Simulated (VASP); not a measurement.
# SiO2 (P4_2/mnm) in VASP: notebook, part 2 of 2

VASP 6.6.1.

### 4 Single point, LDA (7.90 Å³/atom)

This run uses another cell than the first one, of 7.90 Å³/atom.

Input file INCAR:

```
SYSTEM = SiO2
ALGO     = Normal         ! electronic algorithm
EDIFF    = 1E-6           ! SCF threshold, eV
ENCUT    = 1340           ! plane-wave cutoff, eV
GGA_COMPAT= .False.      
ISIF     = 2              ! what is computed and relaxed
ISMEAR   = 0              ! smearing method
LASPH    = .True.         ! aspherical terms in the spheres
LCHARG   = .True.         ! write CHGCAR
LELF     = .True.         ! ELF
LREAL    = .False.        ! projectors in reciprocal space
LVHAR    = .True.       
LWAVE    = .False.        ! write WAVECAR
NBANDS   = 25             ! bands
NELM     = 120            ! most SCF steps
PREC     = Accurate       ! precision mode
SIGMA    = 0.05           ! smearing width, eV
```

Input file KPOINTS:

```
k-points
0
Gamma
  6 6 10
  0 0 0
```

Input file POSCAR:

```
SiO2
1.0
    4.3547177817      0.0000000000      0.0000000000
    0.0000000000      4.3547177817      0.0000000000
    0.0000000000      0.0000000000      2.5004789502
Si O
2 4
Direct
    0.5000000000      0.5000000000      0.5000000000
    0.0000000000      0.0000000000      0.0000000000
    0.6944252994      0.6944252994      0.0000000000
    0.1944252994      0.8055747006      0.5000000000
    0.3055747006      0.3055747006      0.0000000000
    0.8055747006      0.1944252994      0.5000000000
```

Potentials or basis: VASP PAW LDA potentials, release 64 (Si, O_h).

Run with:

```sh
$ cat potpaw_LDA.64/Si/POTCAR potpaw_LDA.64/O_h/POTCAR > POTCAR
$ mpirun -np 1 vasp_std > vasp.out
```

OUTCAR:

```text
SYSTEM = SiO2
   EDIFF = 1E-6
   ENCUT = 1340
   ISIF = 2
   ISMEAR = 0
   LASPH = .True.
   LREAL = .False.
   NELM = 120
   PREC = Accurate

 ion  position               nearest neighbor table
   1  0.500  0.500  0.500-   3 1.73   5 1.73   3 1.73   5 1.73   4 1.88   6 1.88
   2  0.000  0.000  0.000-   4 1.73   6 1.73   4 1.73   6 1.73   5 1.88   3 1.88
   3  0.694  0.694  0.000-   1 1.73   1 1.73   2 1.88
   4  0.194  0.806  0.500-   2 1.73   2 1.73   1 1.88
   5  0.306  0.306  0.000-   1 1.73   1 1.73   2 1.88
   6  0.806  0.194  0.500-   2 1.73   2 1.73   1 1.88

  LATTYP: Found a simple tetragonal cell.
 ALAT       =     4.3547177817
 C/A-ratio  =     0.5742000000

  Lattice vectors:

 A1 = (   4.3547177817,   0.0000000000,   0.0000000000)
 A2 = (   0.0000000000,   4.3547177817,   0.0000000000)
 A3 = (   0.0000000000,   0.0000000000,   2.5004789502)

Analysis of symmetry for initial positions (statically):
=====================================================================
 Subroutine PRICEL returns:
 Original cell was already a primitive cell.

 Routine SETGRP: Setting up the symmetry group for a
 simple tetragonal supercell.

 Subroutine GETGRP returns: Found 16 space group operations
 (whereof  8 operations were pure point group operations)
 out of a pool of 16 trial point group operations.

The static configuration has the point symmetry D_2h.
 The point group associated with its full space group is D_4h.

Analysis of symmetry for dynamics (positions and initial velocities):
=====================================================================
 Subroutine PRICEL returns:
 Original cell was already a primitive cell.

 Routine SETGRP: Setting up the symmetry group for a
 simple tetragonal supercell.

 Subroutine GETGRP returns: Found 16 space group operations
 (whereof  8 operations were pure point group operations)
 out of a pool of 16 trial point group operations.

The dynamic configuration has the point symmetry D_2h.
 The point group associated with its full space group is D_4h.

 Subroutine INISYM returns: Found 16 space group operations
 (whereof  8 operations are pure point group operations),
 and found     1 'primitive' translations

----------------------------------------------------------------------------------------

                                     Primitive cell

  volume of cell :      47.4180

  direct lattice vectors                    reciprocal lattice vectors
     4.354717782  0.000000000  0.000000000     0.229636006  0.000000000  0.000000000
     0.000000000  4.354717782  0.000000000     0.000000000  0.229636006  0.000000000
     0.000000000  0.000000000  2.500478950     0.000000000  0.000000000  0.399923383

  length of vectors
     4.354717782  4.354717782  2.500478950     0.229636006  0.229636006  0.399923383

  position of ions in fractional coordinates (direct lattice)
     0.500000000  0.500000000  0.500000000
     0.000000000  0.000000000  0.000000000
     0.694425299  0.694425299  0.000000000
     0.194425299  0.805574701  0.500000000
     0.305574701  0.305574701  0.000000000
     0.805574701  0.194425299  0.500000000

  ion indices of the primitive-cell ions
   primitive index   ion index
                 1           1
                 2           2
                 3           3
                 4           4
                 5           5
                 6           6
[... 23 lines left out ...]
 ===========================================

 Found     60 irreducible k-points:

 Following reciprocal coordinates:
            Coordinates               Weight
  0.000000  0.000000  0.000000      1.000000
  0.166667  0.000000  0.000000      4.000000
  0.333333  0.000000  0.000000      4.000000
  0.500000  0.000000  0.000000      2.000000
  0.166667  0.166667  0.000000      4.000000
  0.333333  0.166667  0.000000      8.000000
[... 16 lines left out ...]
  0.333333  0.000000  0.200000      8.000000
  0.500000  0.000000  0.200000      4.000000
 [... further k-points ...]
   k-points           NKPTS =     60   k-points in BZ     NKDIM =     60   number of bands    NBANDS=     25
   number of dos      NEDOS =    301   number of ions     NIONS =      6
   total plane-waves  NPLWV =  87480
   dimension x,y,z NGX =    54 NGY =   54 NGZ =   30
   dimension x,y,z NGXF=   108 NGYF=  108 NGZF=   60
   ions per type =               2   4
   NGX,Y,Z   is equivalent  to a cutoff of  20.62, 20.62, 19.95 a.u.
   NGXF,Y,Z  is equivalent  to a cutoff of  41.23, 41.23, 39.89 a.u.
 SYSTEM =  SiO2
   PREC   = accura    normal or accurate (medium, high low for compatibility)
   ISTART =      0    job   : 0-new  1-cont  2-samecut
   ICHARG =      2    charge: 1-file 2-atom 10-const
   ISPIN  =      1    spin polarized calculation?
   LNONCOLLINEAR =      F non collinear calculations
   LSORBIT =      F    spin-orbit coupling
   LASPH  =      T    aspherical Exc in radial PAW
   ENCUT  = 1340.0 eV  98.49 Ry    9.92 a.u.  13.00 13.00  7.46*2*pi/ulx,y,z
   NELM   =    120;   NELMIN=  2; NELMDL= -5     # of ELM steps
   EDIFF  = 0.1E-05   stopping-criterion for ELM
   LREAL  =      F    real-space projection
[... 7 lines left out ...]
   TEBEG  =    0.0;   TEEND  =   0.0 temperature during run
   PSTRESS=    0.0 pullay stress
   NELECT =      32.0000    total number of electrons
   NUPDOWN=      -1.0000    fix difference up-down
   EMIN   =  10.00;   EMAX   =-10.00  energy-range for DOS
   EFERMI =   0.00;   METHOD = LEGACY
   ISMEAR =     0;   SIGMA  =   0.05  broadening in eV -4-tet -1-fermi 0-gaus
   EFERMI_NEDOS =   21; number of points for ismear=-14 and -15
   IALGO  =     38    algorithm
   IMIX   =      4    mixing-type and parameters
     AMIX     =   0.40;   BMIX     =  1.00
     AMIX_MAG =   1.60;   BMIX_MAG =  1.00
  volume/ion in A,a.u.               =       7.90        53.33
  Fermi-wavevector in a.u.,A,eV,Ry     =   1.435965  2.713580 28.055138  2.061994
  Thomas-Fermi vector in A             =   2.555205
   LORBIT       =      0    0 simple, 1 ext, 2 COOP (PROOUT), +10 PAW based schemes
   GGA     = CA    functional components
   LHFCALC =     F    Hartree Fock is set to
   AEXX    =    0.0000 exact exchange contribution
   IVDW    =     0    specifies the selected vdW correction
   LEPSILON=     F    determine dielectric tensor
   LRPA    =     F    only Hartree local field effects (RPA)
 non-spin polarized calculation
 Gauss-broadening in eV      SIGMA  =   0.05
  energy-cutoff  :     1340.00
  volume of cell :       47.42
 maximum number of plane-waves:      5316
 NGX is ok and might be reduce to    54

 number of electron      32.0000002 magnetization

 Free energy of the ion-electron system (eV)
  ---------------------------------------------------
  ext. energy  EPLUGINS =         0.00000000
  ---------------------------------------------------
  free energy    TOTEN  =       -51.46076511 eV

  energy without entropy =      -51.46076511  energy(sigma->0) =      -51.46076511

 E-fermi :   8.5478     XC(G=0): -12.6137

 val. band max:        8.2332434204   @ k =   0.0000   0.0000   0.0000
 cond. band min:      13.6786980031   @ k =   0.0000   0.0000   0.0000
 fundamental gap:      5.4454545827
 Fermi energy:         8.5477711286

 k-point     1 :       0.0000    0.0000    0.0000
  band No.  band energies     occupation
      1     -13.9475      2.00000
      2     -10.5419      2.00000
      3     -10.5419      2.00000
      4     -10.4962      2.00000
      5      -2.5139      2.00000
      6       1.4337      2.00000
[... 661 lines left out ...]
     24      21.8610      0.00000
     25      22.2636      0.00000

 [... further k-points ...]

------------------------ aborting loop because EDIFF is reached ----------------------------------------

  FORCE on cell =-STRESS in cart. coord.  units (eV):
  Direction    XX          YY          ZZ          XY          YZ          ZX
  --------------------------------------------------------------------------------------
  -------------------------------------------------------------------------------------
  Total       -6.0746745     -6.0746745     10.1166333     -0.0000000      0.0000000      0.0000000
  in kB     -205.2534023   -205.2534023    341.8246358     -0.0000000      0.0000000      0.0000000
  external PRESSURE =     -22.8940562 kB  Pullay stress =       0.0000000 kB

 VOLUME and BASIS-vectors are now :
 -----------------------------------------------------------------------------
  energy-cutoff  :     1340.00
  volume of cell :       47.42
      direct lattice vectors                 reciprocal lattice vectors
     4.354717782  0.000000000  0.000000000     0.229636006  0.000000000  0.000000000
     0.000000000  4.354717782  0.000000000     0.000000000  0.229636006  0.000000000
     0.000000000  0.000000000  2.500478950     0.000000000  0.000000000  0.399923383

 POSITION                                       TOTAL-FORCE (eV/Angst)
 -----------------------------------------------------------------------------------
      2.17736      2.17736      1.25024         0.000000      0.000000     -0.000000
      0.00000      0.00000      0.00000         0.000000      0.000000     -0.000000
      3.02403      3.02403      0.00000        -0.675329     -0.675329     -0.000000
      0.84667      3.50805      1.25024        -0.675329      0.675329     -0.000000
      1.33069      1.33069      0.00000         0.675329      0.675329      0.000000
      3.50805      0.84667      1.25024         0.675329     -0.675329     -0.000000
 -----------------------------------------------------------------------------------
    total drift:                                0.000000      0.000000     -0.000000

  FREE ENERGIE OF THE ION-ELECTRON SYSTEM (eV)
  ---------------------------------------------------
  free  energy   TOTEN  =       -51.4607651107 eV

  energy  without entropy=      -51.4607651107  energy(sigma->0) =      -51.46076511
```

It took 3.2 min on 1 thread of Intel Xeon Platinum 8259CL at 2.50GHz (Skylake/Cascade Lake), shared host; peak memory 0.36 GiB.

Results:

```yaml
Free_energy: -51.4608 eV
Pressure: -2.3 GPa
Largest_force: 0.955 eV/Å
Band_gap_on_the_k_mesh: 5.45 eV
```

Forces in eV/Å, atoms in the order of the input:
```
Si   0.000  0.000  0.000
Si   0.000  0.000  0.000
O   -0.675 -0.675  0.000
O   -0.675  0.675  0.000
O    0.675  0.675  0.000
O    0.675 -0.675  0.000
```

Stress tensor (GPa, compression positive):
```
-20.53   0.00   0.00
  0.00 -20.53   0.00
  0.00   0.00  34.18
```

Caveat: the stress differs along the axes, from -21 to 34 GPa. A k mesh can miss the band edges.

### 5 Single point, LDA

This run uses another cell than the first one, of 8.39 Å³/atom.

Input file INCAR:

```
  PREC = Accurate
  ENCUT = 600
  EDIFF = 1E-6
  ISMEAR = -4
  SIGMA = 0.05
  LREAL = F
  LASPH = T
  NELM = 120
  ALGO = Normal
  ISIF = 2
  LWAVE = F
  LCHARG = T
  LELF = T
  LVHAR = T
  NBANDS = 25
  GGA_COMPAT = F
```

Input file KPOINTS:

```
Automatic mesh
0
Gamma
  6 6 10
```

Changes to POSCAR since step 4:

```diff
@@ -2,5 +2,5 @@
 1.0
-    4.3547177817      0.0000000000      0.0000000000
-    0.0000000000      4.3547177817      0.0000000000
-    0.0000000000      0.0000000000      2.5004789502
+    4.5520062625      0.0000000000      0.0000000000
+    0.0000000000      4.5520062625      0.0000000000
+    0.0000000000      0.0000000000      2.4303161436
 Si O
```

Potentials or basis: VASP PAW LDA potentials, release 64 (Si, O).

Run with:

```sh
$ cat potpaw_LDA.64/Si/POTCAR potpaw_LDA.64/O/POTCAR > POTCAR
$ mpirun -np 1 vasp_std > vasp.out
```

Wall time 42 s (1 thread of Intel Xeon 8481C, shared host); peak memory 0.19 GiB.

It converged, with:

```yaml
Free_energy: -50.2185 eV
Pressure: -11.6 GPa
Largest_force: 2.157 eV/Å
Band_gap_on_the_k_mesh: 4.32 eV
```

Forces on the atoms (eV/Å):
```
Si   0.000  0.000  0.000
Si   0.000  0.000  0.000
O   -1.525 -1.525  0.000
O   -1.525  1.525  0.000
O    1.525  1.525  0.000
O    1.525 -1.525  0.000
```

Stress tensor (GPa, compression positive):
```
-40.16   0.00   0.00
  0.00 -40.16   0.00
  0.00   0.00  45.49
```

Levels at points of the mesh, in eV from the valence-band top:
```tsv
k point	band 14	band 15	band 16	band 17	band 18	band 19
(0.00, 0.00, 0.00)	-0.93	-0.93	0.00	4.32	9.16	9.16
(0.50, 0.00, 0.00)	-1.19	-1.15	-1.15	6.81	6.81	10.00
(0.50, 0.50, 0.00)	-1.88	-1.49	-1.49	7.38	7.38	9.91
(0.00, 0.00, 0.50)	-2.10	-1.97	-1.97	7.70	7.70	10.54
(0.50, 0.00, 0.50)	-2.02	-1.25	-1.25	7.56	7.56	7.72
(0.50, 0.50, 0.50)	-1.62	-1.09	-1.09	5.75	5.75	9.77
```

Caveat: the stress differs along the axes, from -40 to 45 GPa; forces of over 1 eV/Å act on the atoms, so gaps and moduli don't describe the material at rest.

### 6 The runs side by side

```tsv
potentials or basis	cell	cutoff (eV)	smearing	gap on the mesh (eV)	pressure (GPa)	largest force (eV/Å)
VASP PAW LDA potentials, release 64 (Si, O_h)	a = 4.105, b = 4.105, c = 2.727 Å, 6 atoms	1340	gaussian 0.05 eV	5.69	-0.8	0.20
VASP PAW LDA potentials, release 64 (Si, O_h)	a = 4.257, b = 4.257, c = 2.535 Å, 6 atoms	1340	gaussian 0.05 eV	6.00	5.0	0.40
VASP PAW LDA potentials, release 64 (Si, O_h)	a = 4.355, b = 4.355, c = 2.500 Å, 6 atoms	1340	gaussian 0.05 eV	5.45	-2.3	0.96
VASP PAW LDA potentials, release 64 (Si, O)	a = 4.552, b = 4.552, c = 2.430 Å, 6 atoms	600	tetrahedron	4.32	-11.6	2.16
```

Alike in all rows: task single point; level LDA; no spin polarisation; k mesh 6 × 6 × 10.

Caveats: the stress differs along the axes, from -12 to 5 GPa (at least some runs); the stress differs along the axes, from -8 to 31 GPa (at least some runs); the stress differs along the axes, from -21 to 34 GPa (at least some runs); the stress differs along the axes, from -40 to 45 GPa (at least some runs); forces of over 1 eV/Å act on the atoms, so gaps and moduli don't describe the material at rest (at least some runs).

Absolute energies hang on the potentials; compare differences alone.
